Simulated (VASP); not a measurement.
# NbC (Fm-3m) in VASP: elastic constants with PBEsol

Aim: the elastic constants of NbC with PBEsol.

All numbers are computed with VASP 6.6.1; they aren't measurements. Logs are shortened: lines on timing, memory, paths and dates and some standing lists are left out, and cuts for length are marked.

## 1. The cell of the first run

It takes space group Fm-3m (No. 225, cubic). Conventional cell: a = 4.441 Å, b = 4.441 Å, c = 4.441 Å, α = 90.00°, β = 90.00°, γ = 90.00°. Nb (site symmetry m-3m) has 6 C at 2.22 Å within 2.9 Å. C (site symmetry m-3m) has 6 Nb at 2.22 Å within 2.9 Å.

## 2. Elastic constants, PBEsol

INCAR reads:

```
SYSTEM = NbC
PREC = Accurate
ENCUT = 600
EDIFF = 1E-8
ISMEAR = -1
SIGMA = 0.05
LREAL = .False.
LASPH = .True.
NELM = 120
ALGO = Normal
ISIF = 3
LWAVE = .False.
LCHARG = .False.
GGA = PS
IBRION = 6
NFREE = 2
POTIM = 0.015
NSW = 1
GGA_COMPAT = .False.
```

KPOINTS reads:

```
Automatic mesh
0
Gamma
  18 18 18
  0 0 0
```

POSCAR reads:

```
NbC
1.0
    0.0000000000      2.2204476235      2.2204476235
    2.2204476235      0.0000000000      2.2204476235
    2.2204476235      2.2204476235      0.0000000000
Nb C
1 1
Direct
    0.0000000000      0.0000000000      0.0000000000
    0.5000000000      0.5000000000      0.5000000000
```

Potentials or basis: VASP PAW PBE potentials, release 64 (Nb_sv, C).

Run with:

```console
$ cat potpaw_PBE.64/Nb_sv/POTCAR potpaw_PBE.64/C/POTCAR > POTCAR
$ mpirun -np 1 vasp_std > vasp.out
```

OUTCAR:

```text
SYSTEM = NbC
   PREC = Accurate
   ENCUT = 600
   EDIFF = 1E-8
   ISMEAR = -1
   LREAL = .False.
   LASPH = .True.
   NELM = 120
   ISIF = 3
   GGA = PS
   IBRION = 6
   NFREE = 2
   POTIM = 0.015
   NSW = 1

 ion  position               nearest neighbor table
   1  0.000  0.000  0.000-   2 2.22   2 2.22   2 2.22   2 2.22   2 2.22   2 2.22
   2  0.500  0.500  0.500-   1 2.22   1 2.22   1 2.22   1 2.22   1 2.22   1 2.22

  LATTYP: Found a face centered cubic cell.
 ALAT       =     4.4408952470

  Lattice vectors:

 A1 = (   0.0000000000,   2.2204476235,   2.2204476235)
 A2 = (   2.2204476235,   0.0000000000,   2.2204476235)
 A3 = (   2.2204476235,   2.2204476235,   0.0000000000)

Analysis of symmetry for initial positions (statically):
=====================================================================
 Subroutine PRICEL returns:
 Original cell was already a primitive cell.

 Routine SETGRP: Setting up the symmetry group for a
 face centered cubic supercell.

 Subroutine GETGRP returns: Found 48 space group operations
 (whereof 48 operations were pure point group operations)
 out of a pool of 48 trial point group operations.

The static configuration has the point symmetry O_h .

Analysis of symmetry for dynamics (positions and initial velocities):
=====================================================================
 Subroutine PRICEL returns:
 Original cell was already a primitive cell.

 Routine SETGRP: Setting up the symmetry group for a
 face centered cubic supercell.

 Subroutine GETGRP returns: Found 48 space group operations
 (whereof 48 operations were pure point group operations)
 out of a pool of 48 trial point group operations.

The dynamic configuration has the point symmetry O_h .

 Subroutine INISYM returns: Found 48 space group operations
 (whereof 48 operations are pure point group operations),
 and found     1 'primitive' translations

----------------------------------------------------------------------------------------

                                     Primitive cell

  volume of cell :      21.8953

  direct lattice vectors                    reciprocal lattice vectors
     0.000000000  2.220447624  2.220447624    -0.225179822  0.225179822  0.225179822
     2.220447624  0.000000000  2.220447624     0.225179822 -0.225179822  0.225179822
     2.220447624  2.220447624  0.000000000     0.225179822  0.225179822 -0.225179822

  length of vectors
     3.140187144  3.140187144  3.140187144     0.390022892  0.390022892  0.390022892

  position of ions in fractional coordinates (direct lattice)
     0.000000000  0.000000000  0.000000000
     0.500000000  0.500000000  0.500000000

  ion indices of the primitive-cell ions
   primitive index   ion index
                 1           1
                 2           2

----------------------------------------------------------------------------------------

 KPOINTS: Automatic mesh

Automatic generation of k-mesh.
 Grid dimensions read from file:
 generate k-points for:   18   18   18

 Generating k-lattice:

  Cartesian coordinates                     Fractional coordinates (reciprocal lattice)
    -0.012509990  0.012509990  0.012509990     0.055555556  0.000000000  0.000000000
     0.012509990 -0.012509990  0.012509990     0.000000000  0.055555556  0.000000000
     0.012509990  0.012509990 -0.012509990     0.000000000  0.000000000  0.055555556

  Length of vectors
     0.021667938  0.021667938  0.021667938

  Shift w.r.t. Gamma in fractional coordinates (k-lattice)
     0.000000000  0.000000000  0.000000000

 Subroutine IBZKPT returns following result:
 ===========================================

 Found    195 irreducible k-points:

 Following reciprocal coordinates:
            Coordinates               Weight
  0.000000  0.000000  0.000000      1.000000
  0.055556  0.000000  0.000000      8.000000
  0.111111  0.000000  0.000000      8.000000
  0.166667  0.000000  0.000000      8.000000
  0.222222  0.000000  0.000000      8.000000
  0.277778  0.000000  0.000000      8.000000
[... 53 lines left out ...]
   EFERMI_NEDOS =   21; number of points for ismear=-14 and -15
   IALGO  =     38    algorithm
   IMIX   =      4    mixing-type and parameters
     AMIX     =   0.40;   BMIX     =  1.00
     AMIX_MAG =   1.60;   BMIX_MAG =  1.00
  volume/ion in A,a.u.               =      10.95        73.88
  Fermi-wavevector in a.u.,A,eV,Ry     =   1.504668  2.843410 30.803930  2.264025
  Thomas-Fermi vector in A             =   2.615617
   LORBIT       =      0    0 simple, 1 ext, 2 COOP (PROOUT), +10 PAW based schemes
   GGA     = PS    functional components
   LHFCALC =     F    Hartree Fock is set to
   AEXX    =    0.0000 exact exchange contribution
   IVDW    =     0    specifies the selected vdW correction
   LEPSILON=     F    determine dielectric tensor
   LRPA    =     F    only Hartree local field effects (RPA)
 finite differences with symmetry
 non-spin polarized calculation
  energy-cutoff  :      600.00
  volume of cell :       21.90
 maximum number of plane-waves:       751
 NGX is ok and might be reduce to    28

--------------------------------------- Ionic step        1  -------------------------------------------

 number of electron      17.0000001 magnetization

 Free energy of the ion-electron system (eV)
  ---------------------------------------------------
  ext. energy  EPLUGINS =         0.00000000
  ---------------------------------------------------
  free energy    TOTEN  =       -21.86001975 eV

  energy without entropy =      -21.85321491  energy(sigma->0) =      -21.85661733

------------------------ aborting loop because EDIFF is reached ----------------------------------------

  FORCE on cell =-STRESS in cart. coord.  units (eV):
  Direction    XX          YY          ZZ          XY          YZ          ZX
  --------------------------------------------------------------------------------------
  -------------------------------------------------------------------------------------
  Total        0.2037484      0.2037484      0.2037484      0.0000000      0.0000000      0.0000000
  in kB       14.9091593     14.9091593     14.9091593      0.0000000      0.0000000      0.0000000
  external PRESSURE =      14.9091593 kB  Pullay stress =       0.0000000 kB
[... 89 lines left out ...]
  FREE ENERGIE OF THE ION-ELECTRON SYSTEM (eV)
  ---------------------------------------------------
  free  energy   TOTEN  =       -21.8454189328 eV

  energy  without entropy=      -21.8390035248  energy(sigma->0) =      -21.84221123

[... ionic steps 4 to 14 ...]

--------------------------------------- Ionic step       15  -------------------------------------------

 number of electron      17.0000000 magnetization

------------------------ aborting loop because EDIFF is reached ----------------------------------------
[... 67 lines left out ...]
--------------------------------------- Ionic step       17  -------------------------------------------

 number of electron      17.0000001 magnetization

 Free energy of the ion-electron system (eV)
  ---------------------------------------------------
  ext. energy  EPLUGINS =         0.00000000
  ---------------------------------------------------
  free energy    TOTEN  =       -21.85869994 eV

  energy without entropy =      -21.85188771  energy(sigma->0) =      -21.85529383

 E-fermi :  12.7607     XC(G=0): -13.3265

 val. band max:       12.7506123695   @ k =   0.0556   0.0000   0.0000
 cond. band min:      12.8019650114   @ k =   0.4444   0.1667   0.0000
 fundamental gap:      0.0513526418
 Fermi energy:        12.7607319355

 k-point     1 :       0.0000    0.0000    0.0000
  band No.  band energies     occupation
      1     -42.8501      2.00000
      2     -18.5716      2.00000
      3     -18.5713      2.00000
      4     -18.5713      2.00000
      5      -0.7856      2.00000
      6      11.3738      2.00000
      7      11.3738      2.00000
      8      11.3830      2.00000
      9      12.4918      1.99081
     10      12.5348      1.97843
     11      12.5348      1.97843
     12      13.1209      0.00149
[... 331 lines left out ...]
 k-point    24 :      -0.2222    0.0556    0.0000
  band No.  band energies     occupation
      1     -42.7924      2.00000
      2     -19.0205      2.00000
      3     -18.6461      2.00000
      4     -18.6014      2.00000
      5       0.6382      2.00000
      6       8.0450      2.00000
      7       8.7671      2.00000
      8       9.0992      2.00000
      9      12.5869      1.94005
     10      13.2163      0.00022
     11      14.0922      0.00000
     12      17.2807      0.00000

 [... further k-points ...]
[... 5 lines left out ...]
  --------------------------------------------------------------------------------------
  -------------------------------------------------------------------------------------
  Total        0.2167111      0.2037946      0.2037946     -0.0000000      0.0000000      0.0000000
  in kB       15.8576948     14.9125425     14.9125425     -0.0000000      0.0000000      0.0000000
  external PRESSURE =      15.2275933 kB  Pullay stress =       0.0000000 kB
[... 17 lines left out ...]
  FREE ENERGIE OF THE ION-ELECTRON SYSTEM (eV)
  ---------------------------------------------------
  free  energy   TOTEN  =       -21.8586999424 eV

  energy  without entropy=      -21.8518877143  energy(sigma->0) =      -21.85529383

 INTERNAL STRAIN TENSORS FROM STRAINED CELLS
 ============================================

 INTERNAL STRAIN TENSOR FOR ION    1 for displacements in x,y,z  (eV/Angst):
          X           Y           Z          XY          YZ          ZX
  --------------------------------------------------------------------------------
  x     0.00000     0.00000    -0.00000     0.00000     0.00000    -0.00000
  y    -0.00000    -0.00000    -0.00000     0.00000    -0.00000    -0.00000
  z     0.00000    -0.00000    -0.00000     0.00000     0.00000    -0.00000

 INTERNAL STRAIN TENSORS FROM DISPLACED ATOMS
 ============================================

 INTERNAL STRAIN TENSOR FOR ION    1 for displacements in x,y,z  (eV/Angst):
          X           Y           Z          XY          YZ          ZX
  --------------------------------------------------------------------------------
  x     0.00000     0.00000     0.00000     0.00000     0.00000     0.00000
  y     0.00000     0.00000     0.00000     0.00000     0.00000     0.00000
  z     0.00000     0.00000     0.00000     0.00000     0.00000     0.00000

 INTERNAL STRAIN TENSOR FOR ION    2 for displacements in x,y,z  (eV/Angst):
          X           Y           Z          XY          YZ          ZX
  --------------------------------------------------------------------------------
  x     0.00000     0.00000     0.00000     0.00000     0.00000     0.00000
  y     0.00000     0.00000     0.00000     0.00000     0.00000     0.00000
  z     0.00000     0.00000     0.00000     0.00000     0.00000     0.00000

 Eigenvectors and eigenvalues of the dynamical matrix
 ----------------------------------------------------

   1 f  =   16.408601 THz   103.098280 2PiTHz  547.332013 cm-1    67.860490 meV
             X         Y         Z           dx          dy          dz
      0.000000  0.000000  0.000000     0.000000   -0.068896    0.331306
      2.220448  2.220448  2.220448    -0.000000    0.191587   -0.921295
[... 21 lines left out ...]
   6 f/i=    0.000869 THz     0.005457 2PiTHz    0.028971 cm-1     0.003592 meV
             X         Y         Z           dx          dy          dz
      0.000000  0.000000  0.000000    -0.940637   -0.026243    0.001503
      2.220448  2.220448  2.220448    -0.338262   -0.009437    0.000540

--------------------------------------------------------------------------------------------------------

 ELASTIC MODULI CONTR FROM IONIC RELAXATION (kBar)
 Direction    XX          YY          ZZ          XY          YZ          ZX
 --------------------------------------------------------------------------------
 XX           0.0000      0.0000      0.0000      0.0000      0.0000      0.0000
 YY           0.0000      0.0000      0.0000      0.0000      0.0000      0.0000
 ZZ           0.0000      0.0000      0.0000      0.0000      0.0000      0.0000
 XY           0.0000      0.0000      0.0000      0.0000      0.0000      0.0000
 YZ           0.0000      0.0000      0.0000      0.0000      0.0000      0.0000
 ZX           0.0000      0.0000      0.0000      0.0000      0.0000      0.0000
 --------------------------------------------------------------------------------

 TOTAL ELASTIC MODULI (kBar)
 Direction    XX          YY          ZZ          XY          YZ          ZX
 --------------------------------------------------------------------------------
 XX        7136.9537   1308.9856   1308.9856     -0.0000      0.0000      0.0000
 YY        1308.9856   7136.9537   1308.9856     -0.0000     -0.0000      0.0000
 ZZ        1308.9856   1308.9856   7136.9537      0.0000      0.0000     -0.0000
 XY          -0.0000     -0.0000      0.0000   1705.9634      0.0000      0.0000
 YZ           0.0000     -0.0000      0.0000      0.0000   1705.9634      0.0000
 ZX           0.0000      0.0000     -0.0000      0.0000      0.0000   1705.9634
 --------------------------------------------------------------------------------
```

It took 45 min on 1 thread of Oxide Virtual Turin-like, shared host; peak memory 0.9 GiB.

What came out:

```
Elastic constants C11, C12, C44 : 715, 132, 171 GPa
Voigt bulk modulus              : 327 GPa
Highest phonon frequency at Γ   : 547 cm⁻¹
```

Phonon frequencies in cm⁻¹ (negative: imaginary):
| q point | frequencies |
| --- | --- |
| (0.000, 0.000, 0.000) | 0 0 0 547 547 547 |

Elastic tensor in Voigt notation (GPa, in the Cartesian axes of the cell as first typed):
```
715 132 132   0   0   0
132 715 132   0   0   0
132 132 715   0   0   0
  0   0   0 171   0   0
  0   0   0   0 171   0
  0   0   0   0   0 171
```

Clamped-ion elastic tensor (GPa):
```
715 132 132   0   0   0
132 715 132   0   0   0
132 132 715   0   0   0
  0   0   0 171   0   0
  0   0   0   0 171   0
  0   0   0   0   0 171
```

On the elastic constants: the cell is under a pressure of 1.5 GPa, the mean of the first three numbers on the first "in kB" line of OUTCAR. With IBRION = 6, VASP's tables follow a convention in which the nine constants of the upper-left block (C11, C12, …, C33) lack the cell's pressure, while stability, moduli and sound speeds follow from the slopes of stress against strain, which include it. So 1.5 GPa was added to those nine, and the others, such as C44, are unchanged. That makes C11 715 GPa in place of 714, and the Voigt bulk modulus 327 GPa in place of 325. The table in the OUTCAR excerpt is as VASP printed it.

Caveat: the cell is under stress, which shifts elastic constants; the PAW data sets were made with another functional, which shifts forces and pressure a little.
